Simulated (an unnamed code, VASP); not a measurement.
MgF2: VASP beside the unnamed code

```
Mg F
1.0
     4.55612    0.00000    0.00000
     0.00000    4.55612    0.00000
     0.00000    0.00000    3.01203
Mg F
2 4
Cartesian
  0.0000 0.0000 0.0000
  2.2781 2.2781 1.5060
  1.3804 1.3804 0.0000
  3.1757 3.1757 0.0000
  3.6585 0.8976 1.5060
  0.8976 3.6585 1.5060
```

Alike in both runs: functional LDA; k mesh 7 × 7 × 10; occupations fermi-dirac, width 0.1 eV; no spin polarisation.

The unnamed code relaxed the structure, and its values are those at the end. VASP's run is a single point on that final structure, the one shown.

```csv
,VASP,unnamed code
version,VASP 6.6.1,unnamed code
potentials or method,"VASP PAW LDA potentials, release 64 (Mg, F)","PAW with the unnamed code's default frozen-core files, scalar-relativistic"
plane-wave cutoff (eV),600,420
valence electrons in the cell,32,48
```

```tsv
	VASP	unnamed code	unnamed code less VASP
pressure (GPa)	-2.0	0.0	+2.01
rms of the force components (eV/Å)	0.006	0.000	-0.0064
```

LDA's correlation is that of Perdew and Zunger in VASP and of Perdew and Wang (1992) in the unnamed code. VASP's potentials hold 32 valence electrons a cell and the unnamed code's 48, so a difference there can come from the potentials and not from the codes.

Cost of the runs:

- unnamed code: 21 s of wall time on 2 threads of an Arm Neoverse V1, started by `dft run input.yaml --threads 2 --pin off --max-ram 5120MiB --backend cpu --events-out ev --progress --plain --runs-dir out`.

Each time is that of a single run on a shared host, so it is rough. The unnamed code's time covers its whole relaxation, of 8 steps. The unnamed code was a development build. These times show the scale of the cost.
